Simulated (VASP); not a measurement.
# AlGa2P3 (P1) in VASP: relaxation of cell and atoms with PBE

Aim: the relaxation of cell and atoms of AlGa2P3 with PBE.

Everything below comes from runs of VASP 6.6.1. Logs are shortened: lines on timing, memory, paths and dates and some standing lists are left out, and cuts for length are marked.

### 1 The cell of the first run

The typed cell holds 12 atoms: a = 4.005 Å, b = 7.821 Å, c = 8.604 Å, α = 101.22°, β = 105.06°, γ = 92.35°.

### 2 Relaxation of cell and atoms, PBE

File INCAR:

```
SYSTEM = AlGa2P3
  PREC = Accurate
  ENCUT = 600
  EDIFF = 1E-6
  ISMEAR = 0
  SIGMA = 0.1
  LREAL = .FALSE.
  LASPH = .TRUE.
  NELM = 100
  ALGO = Normal
  ISIF = 3
  LWAVE = .FALSE.
  LCHARG = .FALSE.
  GGA = PE
  IBRION = 2
  NSW = 80
  EDIFFG = -0.025
```

File KPOINTS:

```
Automatic mesh
0
G
  4 2 4
  0 0 0
```

File POSCAR:

```
AlGa2P3
1.0
   -0.0808040298     -4.0039087148     -0.0750636573
    7.8185242116      0.1616080596      0.0932702512
   -1.8153509114      2.1207060643      8.1388576020
Al Ga P
2 4 6
Direct
    0.5154536667      0.2438820865     -0.0202880470
    0.5356443135      0.7492373354     -0.0075974306
    0.8278629545      0.4184998359      0.6924228776
    0.8567979571      0.9329587402      0.6776456092
    0.1820900856      0.0907255178      0.3358424648
    0.1520708807      0.5978607520      0.3452344456
    0.4051131747      0.4501635456      0.8276433836
    0.4027094197      0.9548153203      0.8293301054
    0.0590976522      0.2847636460      0.1356877417
    0.0452083623      0.7915375657      0.1486037503
    0.7506444997      0.1275737082      0.5144588960
    0.7673070332      0.6079819463      0.5210162035
```

Potentials or basis: VASP PAW PBE potentials, release 64 (Al, Ga_d, P).

On the command line:

```sh
> cat potpaw_PBE.64/Al/POTCAR potpaw_PBE.64/Ga_d/POTCAR potpaw_PBE.64/P/POTCAR > POTCAR
> mpirun -np 1 vasp_std > vasp.out
```

OUTCAR:

```text
SYSTEM = AlGa2P3
   PREC = Accurate
   ENCUT = 600
   EDIFF = 1E-6
   ISMEAR = 0
   LREAL = .FALSE.
   LASPH = .TRUE.
   NELM = 100
   ISIF = 3
   GGA = PE
   IBRION = 2
   NSW = 80
   EDIFFG = -0.025

 ion  position               nearest neighbor table
   1  0.515  0.244  0.980-   9 2.21   7 2.26   8 2.34   9 2.53
   2  0.536  0.749  0.992-  10 2.10   8 2.32   7 2.45  10 2.65
   3  0.828  0.418  0.692-  12 2.26   7 2.28   7 2.29  11 2.44
   4  0.857  0.933  0.678-   8 2.22  11 2.25   8 2.49  12 2.60
   5  0.182  0.091  0.336-  11 2.36   9 2.48  10 2.52  11 2.58
   6  0.152  0.598  0.345-  12 2.42  10 2.45  12 2.52   9 2.69
   7  0.405  0.450  0.828-   1 2.26   3 2.28   3 2.29   2 2.45
   8  0.403  0.955  0.829-   4 2.22   2 2.32   1 2.34   4 2.49
   9  0.059  0.285  0.136-   1 2.21   5 2.48   1 2.53   6 2.69
  10  0.045  0.792  0.149-   2 2.10   6 2.45   5 2.52   2 2.65
  11  0.751  0.128  0.514-   4 2.25   5 2.36   3 2.44   5 2.58
  12  0.767  0.608  0.521-   3 2.26   6 2.42   6 2.52   4 2.60

  LATTYP: Found a triclinic cell.
 ALAT       =    12.7035857417
 B/A-ratio  =     0.6687162629
 C/A-ratio  =     0.8630106468
 COS(alpha) =     0.0021601094
 COS(beta)  =     0.6433000653
 COS(gamma) =     0.7362606999

  Lattice vectors:

 A1 = (  -9.6338751230,   1.9590980047,   8.0455873508)
 A2 = (  -1.8961549412,  -1.8832026505,   8.0637939447)
 A3 = (  -7.6569161520,   7.8462093700,   0.0568570634)

Analysis of symmetry for initial positions (statically):
=====================================================================
 Subroutine PRICEL returns:
 Original cell was already a primitive cell.

 Routine SETGRP: Setting up the symmetry group for a
 triclinic supercell.

 Subroutine GETGRP returns: Found  1 space group operations
 (whereof  1 operations were pure point group operations)
 out of a pool of  2 trial point group operations.

The static configuration has the point symmetry C_1 .

Analysis of symmetry for dynamics (positions and initial velocities):
=====================================================================
 Subroutine PRICEL returns:
 Original cell was already a primitive cell.

 Routine SETGRP: Setting up the symmetry group for a
 triclinic supercell.

 Subroutine GETGRP returns: Found  1 space group operations
 (whereof  1 operations were pure point group operations)
 out of a pool of  2 trial point group operations.

The dynamic configuration has the point symmetry C_1 .

 Subroutine INISYM returns: Found  1 space group operations
 (whereof  1 operations are pure point group operations),
[... 114 lines left out ...]
   NSW    =     80    number of steps for IOM
   IBRION =      2    ionic relax: 0-MD 1-quasi-New 2-CG
   NFREE  =      1    steps in history (QN), initial steepest desc. (CG)
   ISIF   =      3    stress and relaxation
   ISYM   =      2    0-nonsym 1-usesym 2-fastsym
   POTIM  = 0.5000    time-step for ionic-motion
   TEBEG  =    0.0;   TEEND  =   0.0 temperature during run
   PSTRESS=    0.0 pullay stress
   NELECT =      88.0000    total number of electrons
   NUPDOWN=      -1.0000    fix difference up-down
   EMIN   =  10.00;   EMAX   =-10.00  energy-range for DOS
   EFERMI =   0.00;   METHOD = LEGACY
   ISMEAR =     0;   SIGMA  =   0.10  broadening in eV -4-tet -1-fermi 0-gaus
   EFERMI_NEDOS =   21; number of points for ismear=-14 and -15
   IALGO  =     38    algorithm
   IMIX   =      4    mixing-type and parameters
     AMIX     =   0.40;   BMIX     =  1.00
     AMIX_MAG =   1.60;   BMIX_MAG =  1.00
  volume/ion in A,a.u.               =      21.18       142.90
  Fermi-wavevector in a.u.,A,eV,Ry     =   1.149647  2.172518 17.982665  1.321689
  Thomas-Fermi vector in A             =   2.286316
   LORBIT       =      0    0 simple, 1 ext, 2 COOP (PROOUT), +10 PAW based schemes
   GGA     = PE    functional components
   LHFCALC =     F    Hartree Fock is set to
   AEXX    =    0.0000 exact exchange contribution
   IVDW    =     0    specifies the selected vdW correction
   LEPSILON=     F    determine dielectric tensor
   LRPA    =     F    only Hartree local field effects (RPA)
 conjugate gradient relaxation of ions
 non-spin polarized calculation
 Gauss-broadening in eV      SIGMA  =   0.10
  energy-cutoff  :      600.00
  volume of cell :      254.11
 maximum number of plane-waves:      8514
   NGX = 15   NGY = 31   NGZ = 35

--------------------------------------- Ionic step        1  -------------------------------------------

 number of electron      87.9999983 magnetization

 Free energy of the ion-electron system (eV)
  ---------------------------------------------------
  ext. energy  EPLUGINS =         0.00000000
  ---------------------------------------------------
  free energy    TOTEN  =       -54.86999473 eV

  energy without entropy =      -54.86999473  energy(sigma->0) =      -54.86999473

------------------------ aborting loop because EDIFF is reached ----------------------------------------

  FORCE on cell =-STRESS in cart. coord.  units (eV):
  Direction    XX          YY          ZZ          XY          YZ          ZX
  --------------------------------------------------------------------------------------
  -------------------------------------------------------------------------------------
  Total        1.7824231      3.4125029      2.8866241     -2.1417330     -8.8954621     -4.7730232
  in kB       11.2384889     21.5164266     18.2006692    -13.5040004    -56.0874424    -30.0947450
  external PRESSURE =      16.9851949 kB  Pullay stress =       0.0000000 kB
[... 119 lines left out ...]
  FREE ENERGIE OF THE ION-ELECTRON SYSTEM (eV)
  ---------------------------------------------------
  free  energy   TOTEN  =       -56.2995866140 eV

  energy  without entropy=      -56.2995866139  energy(sigma->0) =      -56.29958661

[... ionic steps 4 to 16 ...]

--------------------------------------- Ionic step       17  -------------------------------------------

 number of electron      87.9999984 magnetization

------------------------ aborting loop because EDIFF is reached ----------------------------------------
[... 87 lines left out ...]
--------------------------------------- Ionic step       19  -------------------------------------------

 number of electron      87.9999983 magnetization

 Free energy of the ion-electron system (eV)
  ---------------------------------------------------
  ext. energy  EPLUGINS =         0.00000000
  ---------------------------------------------------
  free energy    TOTEN  =       -57.00748451 eV

  energy without entropy =      -57.00748451  energy(sigma->0) =      -57.00748451

 E-fermi :   4.8402     XC(G=0):  -9.4877

 val. band max:        4.3564830062   @ k =   0.0000   0.0000   0.0000
 cond. band min:       5.9707620073   @ k =   0.0000  -0.0000   0.5000
 fundamental gap:      1.6142790011
 Fermi energy:         4.8402057961

 k-point     1 :       0.0000    0.0000    0.0000
  band No.  band energies     occupation
      1     -10.1134      2.00000
      2     -10.1035      2.00000
      3     -10.0700      2.00000
      4     -10.0580      2.00000
      5     -10.0395      2.00000
      6     -10.0241      2.00000
[... 1128 lines left out ...]
  FREE ENERGIE OF THE ION-ELECTRON SYSTEM (eV)
  ---------------------------------------------------
  free  energy   TOTEN  =       -57.0074845071 eV

  energy  without entropy=      -57.0074845071  energy(sigma->0) =      -57.00748451

 reached required accuracy - stopping structural energy minimisation
```

OSZICAR:

```text
N       E                     dE             d eps       ncg     rms          rms(c)
DAV:   1     0.847192020064E+03    0.84719E+03   -0.41172E+04  2192   0.236E+03
DAV:   2     0.100988443283E+03   -0.74620E+03   -0.72770E+03  2224   0.641E+02
DAV:   3    -0.454871981999E+02   -0.14648E+03   -0.14062E+03  2536   0.191E+02
[... 185 lines left out ...]
DAV:   2    -0.570075882812E+02   -0.44343E-04   -0.28140E-03  3004   0.378E-01    0.688E-02
DAV:   3    -0.570074973395E+02    0.90942E-04   -0.17719E-04  2848   0.112E-01    0.312E-02
DAV:   4    -0.570074836105E+02    0.13729E-04   -0.63770E-05  2528   0.772E-02    0.659E-03
DAV:   5    -0.570074843475E+02   -0.73699E-06   -0.17881E-05  2396   0.680E-02    0.490E-03
DAV:   6    -0.570074845071E+02   -0.15958E-06   -0.39556E-06  1736   0.330E-02
  19 F= -.57007485E+02 E0= -.57007485E+02  d E =-.220214E-03
```

It took 1.6 h on 1 thread of Oxide Virtual Turin-like, shared host; peak memory 0.53 GiB.

What came out:

```yaml
Free_energy: -57.0075 eV
Relaxed_volume: 20.90 Å³/atom
Relaxed_cell: a = 3.913 Å, b = 7.825 Å, c = 8.646 Å, α = 103.07°, β = 103.07°, γ = 90.01°
Space_group_after_relaxing_to_0.1_Å: I-4m2 (No. 119)
Energy_gained_by_relaxing: 178.1 meV/atom
Ionic_steps: 19
Pressure_after_relaxing: 0.0 GPa
Largest_force_after_relaxing: 0.018 eV/Å
Band_gap_on_the_k_mesh: 1.61 eV
```

Forces in eV/Å, atoms in the order of the input:
```
Al   0.003  0.006  0.003
Al   0.000  0.004  0.013
Ga  -0.010 -0.014  0.003
Ga   0.004  0.004 -0.001
Ga  -0.003  0.004 -0.007
Ga  -0.002 -0.011  0.009
P   -0.002 -0.001 -0.002
P    0.004  0.006 -0.002
P    0.000  0.003 -0.004
P   -0.007 -0.004 -0.005
P    0.010  0.001 -0.014
P    0.004  0.002  0.008
```

The path:
```tsv
step	energy change (eV)	largest force (eV/Å)	pressure (GPa)	volume (Å³)
1	0.0000	4.3041	1.70	254.11
2	-1.3615	1.6210	-2.41	262.00
3	-1.4296	1.3345	-2.18	260.36
4	-1.9075	0.8218	0.04	251.22
5	-1.9544	0.7774	1.22	247.49
6	-2.0885	0.4390	0.01	250.80
7	-2.0887	0.4391	-0.05	250.94
8	-2.1190	0.1603	-0.18	251.35
9	-2.1195	0.1461	-0.21	251.41
10	-2.1257	0.1127	0.11	250.41
11	-2.1266	0.1113	0.28	249.90
12	-2.1314	0.0784	0.01	250.74
13	-2.1322	0.0993	-0.15	251.25
14	-2.1356	0.0593	-0.02	250.95
15	-2.1362	0.0579	0.01	250.83
16	-2.1362	0.0611	0.02	250.78
17	-2.1372	0.0400	0.01	250.77
18	-2.1373	0.0302	0.01	250.77
19	-2.1375	0.0179	-0.01	250.81
```

Final structure:
```
Al Ga P
1.0
    -0.00001   -3.91289    0.00281
     7.82468    0.00093   -0.00195
    -1.95332    1.96151    8.19089
Al Ga P
2 4 6
Direct
  0.50080 0.24971 0.99987
  0.49996 0.75003 0.00002
  0.83178 0.41701 0.66680
  0.83437 0.91613 0.66669
  0.16746 0.08375 0.33387
  0.16552 0.58337 0.33267
  0.41601 0.45868 0.83450
  0.41813 0.95830 0.83426
  0.08357 0.29128 0.16556
  0.08261 0.79197 0.16570
  0.75069 0.12503 0.50060
  0.74911 0.62472 0.49946
```
